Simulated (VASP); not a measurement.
The system is Li.

```
Li
1.0
     3.11100    0.00000    0.00000
    -1.55550    2.69421    0.00000
     0.00000    0.00000    5.09300
Li
2
Direct
  0.33333 0.66667 0.25000
  0.66667 0.33333 0.75000
```

This isn't the form of Li at room conditions, which is bcc.

* Program: VASP 6.6.1
* Task: relaxation of cell and atoms
* Functional: PBEsol
* Potentials or basis: VASP PAW PBE potentials, release 64 (Li_sv)
* Cutoff: 750 eV
* k mesh: 14 × 14 × 8
* Occupations: fermi-dirac, width 0.1 eV
* Spin: no spin polarisation

At the start: pressure -0.8 GPa; volume 21.34 Å³/atom.

Task: Where does the relaxation end?

Result: Over 3 steps the energy falls by 3.1 meV/atom and the volume is 20.09 Å³/atom (-5.9 %); space group P6_3/mmc (No. 194, to 0.1 Å) before and after.

Step by step:
| step | energy change (eV) | largest force (eV/Å) | pressure (GPa) | volume (Å³) |
| --- | --- | --- | --- | --- |
| 1 | 0.0000 | 0.0000 | -0.78 | 42.69 |
| 2 | -0.0027 | 0.0000 | -0.60 | 42.05 |
| 3 | -0.0063 | 0.0000 | 0.01 | 40.17 |

Final structure:
```
CELL_PARAMETERS angstrom
3.04960 0.00000 0.00000
-1.52480 2.64103 0.00000
0.00000 0.00000 4.98807
ATOMIC_POSITIONS crystal
Li 0.33333 0.66667 0.25000
Li 0.66667 0.33333 0.75000
```

Caveat: the PAW data sets were made with another functional, which shifts forces and pressure a little.

The PBEsol cell relaxation behind this (2 atoms in its input) took 2.5 min on one MPI rank of Intel Xeon 8259CL. The command was `mpirun -np 1 vasp_std > vasp.out`. The host was shared with other jobs.
